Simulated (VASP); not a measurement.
# Co2W (P-62m) in VASP: a series of runs

The runs below take Co2W through relaxation of cell and atoms, single point, with PBE.

Program: VASP 6.6.1. These are calculated values, not measurements. Logs are shortened: lines on timing, memory, paths and dates and some standing lists are left out, and cuts for length are marked.

**1. The cell of the first run**

The structure is hexagonal, space group P-62m (No. 189). The conventional cell has a = 4.559 Å, b = 4.559 Å, c = 4.128 Å, α = 90.00°, β = 90.00°, γ = 120.00°. Within 3.4 Å of Co (site symmetry -62m) lie 6 Co at 2.56 Å and 6 W at 2.63 Å. Within 3.4 Å of Co (site symmetry m2m) lie 8 Co at 2.56 to 2.64 Å and 4 W at 2.57 Å. Within 3.4 Å of W (site symmetry -6) lie 9 Co at 2.57 to 2.63 Å and 3 W at 2.63 Å.

**2. Relaxation of cell and atoms, PBE**

INCAR reads:

```
SYSTEM = Co2W
PREC = Accurate ; ENCUT = 600
EDIFF = 1E-7 ; ISMEAR = 0
SIGMA = 0.1 ; LREAL = .False.
LASPH = .True. ; NELM = 80
ALGO = Fast ; ISIF = 3
LWAVE = .False. ; LCHARG = .False.
GGA = PE ; IBRION = 2
NSW = 100 ; EDIFFG = -0.01
```

KPOINTS reads:

```
Automatic mesh
0
Gamma
  12 12 10
  0 0 0
```

POSCAR reads:

```
Co2W
1.0
    4.5588669790      0.0000000000      0.0000000000
   -2.2794334895      3.9480946163      0.0000000000
    0.0000000000      0.0000000000      4.1277428645
Co W
4 2
Direct
    0.0000000000      0.0000000000      0.0000000000
    0.0000000000      0.3304720416      0.5000000000
    0.6695279584      0.6695279584      0.5000000000
    0.3304720416      0.0000000000      0.5000000000
    0.6666666667      0.3333333333      0.0000000000
    0.3333333333      0.6666666667      0.0000000000
```

Potentials or basis: VASP PAW PBE potentials, release 64 (Co, W_sv).

Started as:

```sh
> cat potpaw_PBE.64/Co/POTCAR potpaw_PBE.64/W_sv/POTCAR > POTCAR
> mpirun -np 1 vasp_std > vasp.out
```

OUTCAR:

```text
SYSTEM = Co2W
   PREC = Accurate
   ENCUT = 600
   EDIFF = 1E-7
   ISMEAR = 0
   LREAL = .False.
   LASPH = .True.
   NELM = 80
   ISIF = 3
   GGA = PE
   IBRION = 2
   NSW = 100
   EDIFFG = -0.01

 ion  position               nearest neighbor table
   1  0.000  0.000  0.000-   4 2.56   4 2.56   2 2.56   2 2.56   3 2.56   3 2.56   6 2.63   5 2.63
                             5 2.63   6 2.63   5 2.63   6 2.63
   2  0.000  0.330  0.500-   1 2.56   1 2.56   5 2.57   5 2.57   6 2.57   6 2.57   4 2.61   3 2.61
                             4 2.64   3 2.64   3 2.64   4 2.64
   3  0.670  0.670  0.500-   1 2.56   1 2.56   6 2.57   6 2.57   5 2.57   5 2.57   4 2.61   2 2.61
                             4 2.64   2 2.64   2 2.64   4 2.64
   4  0.330  0.000  0.500-   1 2.56   1 2.56   6 2.57   6 2.57   5 2.57   5 2.57   2 2.61   3 2.61
                             2 2.64   3 2.64   2 2.64   3 2.64
   5  0.667  0.333  0.000-   2 2.57   2 2.57   4 2.57   4 2.57   3 2.57   3 2.57   6 2.63   1 2.63
                             6 2.63   1 2.63   1 2.63   6 2.63
   6  0.333  0.667  0.000-   4 2.57   4 2.57   2 2.57   2 2.57   3 2.57   3 2.57   1 2.63   5 2.63
                             5 2.63   1 2.63   1 2.63   5 2.63

  LATTYP: Found a hexagonal cell.
 ALAT       =     4.5588669790
 C/A-ratio  =     0.9054317407

  Lattice vectors:

 A1 = (   4.5588669790,   0.0000000000,   0.0000000000)
 A2 = (  -2.2794334895,   3.9480946163,   0.0000000000)
 A3 = (   0.0000000000,   0.0000000000,   4.1277428645)

Analysis of symmetry for initial positions (statically):
=====================================================================
 Subroutine PRICEL returns:
 Original cell was already a primitive cell.

 Routine SETGRP: Setting up the symmetry group for a
 hexagonal supercell.

 Subroutine GETGRP returns: Found 12 space group operations
 (whereof 12 operations were pure point group operations)
 out of a pool of 24 trial point group operations.

The static configuration has the point symmetry D_3h.

Analysis of symmetry for dynamics (positions and initial velocities):
=====================================================================
 Subroutine PRICEL returns:
 Original cell was already a primitive cell.

 Routine SETGRP: Setting up the symmetry group for a
 hexagonal supercell.

 Subroutine GETGRP returns: Found 12 space group operations
 (whereof 12 operations were pure point group operations)
 out of a pool of 24 trial point group operations.

The dynamic configuration has the point symmetry D_3h.

 Subroutine INISYM returns: Found 12 space group operations
 (whereof 12 operations are pure point group operations),
 and found     1 'primitive' translations

----------------------------------------------------------------------------------------

                                     Primitive cell

  volume of cell :      74.2946

  direct lattice vectors                    reciprocal lattice vectors
     4.558866979  0.000000000  0.000000000     0.219352748  0.126643368  0.000000000
    -2.279433490  3.948094616  0.000000000     0.000000000  0.253286736  0.000000000
     0.000000000  0.000000000  4.127742865     0.000000000  0.000000000  0.242263153

  length of vectors
     4.558866979  4.558866979  4.127742865     0.253286736  0.253286736  0.242263153

  position of ions in fractional coordinates (direct lattice)
     0.000000000  0.000000000  0.000000000
     1.000000000  0.330472042  0.500000000
     0.669527958  0.669527958  0.500000000
     0.330472042  0.000000000  0.500000000
     0.666666667  0.333333333  0.000000000
     0.333333333  0.666666667  0.000000000

  ion indices of the primitive-cell ions
   primitive index   ion index
                 1           1
                 2           2
                 3           3
                 4           4
                 5           5
                 6           6

----------------------------------------------------------------------------------------

 KPOINTS: Automatic mesh

Automatic generation of k-mesh.
 Grid dimensions read from file:
 generate k-points for:   12   12   10

 Generating k-lattice:

  Cartesian coordinates                     Fractional coordinates (reciprocal lattice)
     0.018279396  0.010553614  0.000000000     0.083333333 -0.000000000  0.000000000
     0.000000000  0.021107228  0.000000000     0.000000000  0.083333333  0.000000000
     0.000000000  0.000000000  0.024226315     0.000000000  0.000000000  0.100000000

  Length of vectors
     0.021107228  0.021107228  0.024226315

  Shift w.r.t. Gamma in fractional coordinates (k-lattice)
     0.000000000  0.000000000  0.000000000

 Subroutine IBZKPT returns following result:
 ===========================================

 Found    114 irreducible k-points:

 Following reciprocal coordinates:
            Coordinates               Weight
  0.000000  0.000000  0.000000      1.000000
  0.083333  0.000000  0.000000      6.000000
  0.166667  0.000000  0.000000      6.000000
  0.250000  0.000000  0.000000      6.000000
  0.333333  0.000000  0.000000      6.000000
  0.416667 -0.000000  0.000000      6.000000
[... 16 lines left out ...]
  0.250000  0.000000  0.100000     12.000000
  0.333333  0.000000  0.100000     12.000000
 [... further k-points ...]
   k-points           NKPTS =    114   k-points in BZ     NKDIM =    114   number of bands    NBANDS=     38
   number of dos      NEDOS =    301   number of ions     NIONS =      6
   total plane-waves  NPLWV =  46656
   dimension x,y,z NGX =    36 NGY =   36 NGZ =   36
   dimension x,y,z NGXF=    72 NGYF=   72 NGZF=   72
   ions per type =               4   2
   NGX,Y,Z   is equivalent  to a cutoff of  13.13, 13.13, 14.50 a.u.
   NGXF,Y,Z  is equivalent  to a cutoff of  26.26, 26.26, 29.00 a.u.
 SYSTEM =  Co2W
   PREC   = accura    normal or accurate (medium, high low for compatibility)
   ISTART =      0    job   : 0-new  1-cont  2-samecut
   ICHARG =      2    charge: 1-file 2-atom 10-const
   ISPIN  =      1    spin polarized calculation?
   LNONCOLLINEAR =      F non collinear calculations
   LSORBIT =      F    spin-orbit coupling
   LASPH  =      T    aspherical Exc in radial PAW
   ENCUT  =  600.0 eV  44.10 Ry    6.64 a.u.   9.11  9.11  8.24*2*pi/ulx,y,z
   NELM   =     80;   NELMIN=  2; NELMDL= -5     # of ELM steps
   EDIFF  = 0.1E-06   stopping-criterion for ELM
   LREAL  =      F    real-space projection
   EDIFFG = -.1E-01   stopping-criterion for IOM
   NSW    =    100    number of steps for IOM
   IBRION =      2    ionic relax: 0-MD 1-quasi-New 2-CG
   NFREE  =      1    steps in history (QN), initial steepest desc. (CG)
   ISIF   =      3    stress and relaxation
   ISYM   =      2    0-nonsym 1-usesym 2-fastsym
   POTIM  = 0.5000    time-step for ionic-motion
   TEBEG  =    0.0;   TEEND  =   0.0 temperature during run
   PSTRESS=    0.0 pullay stress
   NELECT =      64.0000    total number of electrons
   NUPDOWN=      -1.0000    fix difference up-down
   EMIN   =  10.00;   EMAX   =-10.00  energy-range for DOS
   EFERMI =   0.00;   METHOD = LEGACY
   ISMEAR =     0;   SIGMA  =   0.10  broadening in eV -4-tet -1-fermi 0-gaus
   EFERMI_NEDOS =   21; number of points for ismear=-14 and -15
   IALGO  =     68    algorithm
   IMIX   =      4    mixing-type and parameters
     AMIX     =   0.40;   BMIX     =  1.00
     AMIX_MAG =   1.60;   BMIX_MAG =  1.00
  volume/ion in A,a.u.               =      12.38        83.56
  Fermi-wavevector in a.u.,A,eV,Ry     =   1.557695  2.943617 33.013367  2.426414
  Thomas-Fermi vector in A             =   2.661308
   LORBIT       =      0    0 simple, 1 ext, 2 COOP (PROOUT), +10 PAW based schemes
   GGA     = PE    functional components
   LHFCALC =     F    Hartree Fock is set to
   AEXX    =    0.0000 exact exchange contribution
   IVDW    =     0    specifies the selected vdW correction
   LEPSILON=     F    determine dielectric tensor
   LRPA    =     F    only Hartree local field effects (RPA)
 conjugate gradient relaxation of ions
 non-spin polarized calculation
 RMM-DIIS sequential band-by-band and
 Gauss-broadening in eV      SIGMA  =   0.10
  energy-cutoff  :      600.00
  volume of cell :       74.29
 maximum number of plane-waves:      2502
   NGX = 19   NGY = 19   NGZ = 17

--------------------------------------- Ionic step        1  -------------------------------------------

 number of electron      64.0000013 magnetization

 Free energy of the ion-electron system (eV)
  ---------------------------------------------------
  ext. energy  EPLUGINS =         0.00000000
  ---------------------------------------------------
  free energy    TOTEN  =       -53.17346920 eV

  energy without entropy =      -53.14037678  energy(sigma->0) =      -53.15692299

------------------------ aborting loop because EDIFF is reached ----------------------------------------

  FORCE on cell =-STRESS in cart. coord.  units (eV):
  Direction    XX          YY          ZZ          XY          YZ          ZX
  --------------------------------------------------------------------------------------
  -------------------------------------------------------------------------------------
  Total        0.1098844      0.1098844     -0.1612139      0.0000000     -0.0000000      0.0000000
  in kB        2.3696795      2.3696795     -3.4766102      0.0000000     -0.0000000      0.0000000
  external PRESSURE =       0.4209162 kB  Pullay stress =       0.0000000 kB
[... 265 lines left out ...]
  energy  without entropy=      -53.1399557476  energy(sigma->0) =      -53.15702917

--------------------------------------- Ionic step        8  -------------------------------------------

 number of electron      64.0000008 magnetization

 Free energy of the ion-electron system (eV)
  ---------------------------------------------------
  ext. energy  EPLUGINS =         0.00000000
  ---------------------------------------------------
  free energy    TOTEN  =       -53.17418044 eV

  energy without entropy =      -53.13988477  energy(sigma->0) =      -53.15703260

 E-fermi :  10.6944     XC(G=0): -13.5549

 val. band max:       10.6937927834   @ k =   0.2500   0.2500   0.2000
 cond. band min:      10.7036119699   @ k =   0.3333   0.1667   0.4000
 fundamental gap:      0.0098191865
 Fermi energy:        10.6943659879

 k-point     1 :       0.0000    0.0000    0.0000
  band No.  band energies     occupation
      1     -63.1907      2.00000
      2     -63.0467      2.00000
      3     -27.7996      2.00000
      4     -27.7996      2.00000
      5     -27.4988      2.00000
      6     -27.2883      2.00000
[... 973 lines left out ...]
     37      12.2490      0.00000
     38      12.6118      0.00000

 [... further k-points ...]
[... 5 lines left out ...]
  --------------------------------------------------------------------------------------
  -------------------------------------------------------------------------------------
  Total        0.0098543      0.0098543      0.0122493      0.0000000      0.0000000      0.0000000
  in kB        0.2125568      0.2125568      0.2642185      0.0000000      0.0000000      0.0000000
  external PRESSURE =       0.2297774 kB  Pullay stress =       0.0000000 kB
[... 21 lines left out ...]
  FREE ENERGIE OF THE ION-ELECTRON SYSTEM (eV)
  ---------------------------------------------------
  free  energy   TOTEN  =       -53.1741804368 eV

  energy  without entropy=      -53.1398847651  energy(sigma->0) =      -53.15703260

 reached required accuracy - stopping structural energy minimisation
```

Run time: 19 min. Hardware: 1 thread of Intel Xeon 6975P-C (Granite Rapids), shared host; peak memory 0.46 GiB.

Results:

* Free energy: -53.1742 eV
* Relaxed volume: 12.38 Å³/atom
* Relaxed cell: a = 4.562 Å, b = 4.562 Å, c = 4.120 Å, α = 90.00°, β = 90.00°, γ = 120.00°
* Space group after relaxing (to 0.1 Å): P-62m (No. 189)
* Energy gained by relaxing: 0.1 meV/atom
* Ionic steps: 8
* Pressure after relaxing: 0.0 GPa
* Band gap on the k mesh: zero (bands 32 and 33 overlap by 0.61 eV)

Forces in eV/Å, atoms in the order of the input:
```
Co   0.000  0.000  0.000
Co  -0.001  0.002  0.000
Co  -0.001 -0.002  0.000
Co   0.002  0.000  0.000
W    0.000  0.000  0.000
W    0.000  0.000  0.000
```

The path:
| step | energy change (eV) | largest force (eV/Å) | pressure (GPa) | volume (Å³) |
| --- | --- | --- | --- | --- |
| 1 | 0.0000 | 0.0459 | 0.04 | 74.29 |
| 2 | -0.0005 | 0.0305 | -0.11 | 74.33 |
| 3 | -0.0005 | 0.0269 | -0.12 | 74.34 |
| 4 | -0.0005 | 0.0203 | -0.18 | 74.35 |
| 5 | -0.0005 | 0.0244 | -0.17 | 74.34 |
| 6 | -0.0006 | 0.0115 | 0.31 | 74.20 |
| 7 | -0.0006 | 0.0168 | 0.13 | 74.26 |
| 8 | -0.0007 | 0.0021 | 0.02 | 74.28 |

Final structure:
```xyz
6
Lattice="4.5624 0.0000 0.0000 -2.2812 3.9511 0.0000 0.0000 0.0000 4.1205" Properties=species:S:1:pos:R:3 pbc="T T T"
Co    0.0000    0.0000    0.0000
Co   -0.7505    1.3000    2.0602
Co    1.5307    2.6512    2.0602
Co    1.5011    0.0000    2.0602
W     2.2812    1.3170    0.0000
W     0.0000    2.6341    4.1205
```

Levels at points of the mesh, in eV from the Fermi level:
```csv
k point,band 30,band 31,band 32,band 33,band 34,band 35
"(0.00, 0.00, 0.00)",-0.20,-0.20,0.49,0.71,0.71,0.71
"(0.50, 0.00, 0.00)",-0.63,-0.42,-0.41,-0.13,0.08,0.61
"(0.00, 0.00, 0.50)",-0.72,-0.70,-0.70,0.37,0.37,0.43
"(0.50, 0.00, 0.50)",-0.43,-0.31,0.12,0.22,0.27,0.71
```

Caveat: spin-orbit coupling is left out, which moves the levels of the heavy elements; the run has no spin polarisation. Spin polarisation is off, so any magnetic state and its effect on volume and gap are missing.

[end of part 1 of 2]

The gap in the log of VASP goes by the Fermi energy; the results here count the filled bands.